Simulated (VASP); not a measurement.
A run of VASP 6.6.1:

Contents of POSCAR:

```
Si3N4
1.0
   -3.1554467814      3.1554467814      3.1554467814
    3.1554467814     -3.1554467814      3.1554467814
    3.1554467814      3.1554467814     -3.1554467814
Si N
6 8
Direct
    0.2500000000      0.1250000000      0.8750000000
    0.8750000000      0.2500000000      0.1250000000
    0.7500000000      0.3750000000      0.6250000000
    0.6250000000      0.7500000000      0.3750000000
    0.1250000000      0.8750000000      0.2500000000
    0.3750000000      0.6250000000      0.7500000000
    0.5571340798      0.5571340798      0.5571340798
    0.4428659202      0.5000000000      0.0000000000
    0.5000000000      0.0000000000      0.9428659202
    0.0000000000      0.4428659202      0.5000000000
    0.9428659202      0.5000000000      0.0000000000
    0.0571340798      0.0571340798      0.0571340798
    0.0000000000      0.9428659202      0.5000000000
    0.5000000000      0.0000000000      0.4428659202
```

INCAR.step1

```
SYSTEM = Si3N4
PREC     = Accurate       ! precision mode
ENCUT    = 520            ! plane-wave cutoff, eV
ISMEAR   = 0              ! smearing method
SIGMA    = 0.02           ! smearing width, eV
LREAL    = .FALSE.        ! projectors in reciprocal space
LASPH    = .TRUE.         ! aspherical terms in the spheres
NELM     = 80             ! most SCF steps
NBANDS   = 45             ! bands
GGA      = PE             ! functional
ALGO     = Normal         ! electronic algorithm
EDIFF    = 1E-4           ! SCF threshold, eV
LWAVE    = .TRUE.         ! write WAVECAR
LCHARG   = .FALSE.        ! write CHGCAR
```

INCAR.step2

```
SYSTEM = Si3N4
PREC     = Accurate       ! precision mode
ENCUT    = 520            ! plane-wave cutoff, eV
EDIFF    = 1E-6           ! SCF threshold, eV
ISMEAR   = 0              ! smearing method
SIGMA    = 0.02           ! smearing width, eV
LREAL    = .FALSE.        ! projectors in reciprocal space
LASPH    = .TRUE.         ! aspherical terms in the spheres
NELM     = 80             ! most SCF steps
ALGO     = Normal         ! electronic algorithm
ISIF     = 2              ! what is computed and relaxed
LWAVE    = .FALSE.        ! write WAVECAR
LCHARG   = .TRUE.         ! write CHGCAR
METAGGA  = R2SCAN         ! meta-GGA
LMIXTAU  = .TRUE.       
LELF     = .TRUE.         ! ELF
LVHAR    = .TRUE.       
NBANDS   = 45             ! bands
ISTART   = 1
```

File KPOINTS:

```
Automatic mesh
0
G
  6 6 6
  0 0 0
```

Potentials or basis: VASP PAW PBE potentials, release 64 (Si, N).

Run with:

```console
$ cat potpaw_PBE.64/Si/POTCAR potpaw_PBE.64/N/POTCAR > POTCAR
$ cp INCAR.step1 INCAR
$ mpirun -np 1 vasp_std > vasp.out
$ cp INCAR.step2 INCAR
$ mpirun -np 1 vasp_std > vasp.out
```

Hardware: 1 thread of Intel(R) Xeon(R) 6975P-C (Granite Rapids), with other jobs on the host.

Problem. How long does it take, and how much memory?

Solution. Wall time 3.1 min on 1 thread of Intel(R) Xeon(R) 6975P-C (Granite Rapids) (shared host), peak memory 0.3 GiB. Counts: k points 16.
